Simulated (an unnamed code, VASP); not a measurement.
One calculation of RuBrF, two programs

```
Ru F Br
1.0
     3.54554    0.00000    0.00000
    -1.77277    3.07052    0.00000
     0.00000    0.00000   29.30885
Ru F Br
1 1 1
Direct
  0.00000 0.00000 0.31008
  0.33333 0.66667 0.34366
  0.66667 0.33333 0.26749
```

Alike in both runs: task single point; functional r2SCAN; k mesh 12 × 12 × 1; no spin polarisation.

```csv
,VASP,unnamed code
version,VASP 6.6.1,unnamed code
potentials or method,"VASP PAW PBE potentials, release 64 (Ru_pv, F, Br)","plane waves, PAW"
plane-wave cutoff (eV),520,500
occupations,"gaussian, width 0.01 eV",fixed
valence electrons in the cell,28,30
```

The unnamed code gave:

```
gap on the k mesh at the Fermi level (eV) : 1.49
rms of the force components (eV/Å)        : 0.002
```

What did VASP give for the same quantities?

gap on the k mesh at the Fermi level (eV): 1.49; rms of the force components (eV/Å): 0.014.

VASP's potentials were made for PBE, not for r2SCAN. Atom by atom the forces differ by 0.012 eV/Å (rms over components). VASP's potentials hold 28 valence electrons a cell and the unnamed code's 30, so a difference there can come from the potentials and not from the codes.

Cost of the runs:

|  | VASP | unnamed code |
| --- | --- | --- |
| wall time | not given | 20 s |
| run on | 1 core | 2 threads |
| processor | Intel Xeon Platinum 8259CL (Skylake/Cascade Lake) | Arm Neoverse V1 |
| launch command | `mpirun -np 1 vasp_std > vasp.out` | `dft run input.yaml --threads 2 --pin off --max-ram 2764MiB --backend cpu --events-out ev --progress --plain --runs-dir out` |

Each run was timed once on a shared host, so it is rough. A run may also have computed things that aren't shown. The unnamed code was a development build. These times show the scale of the cost.
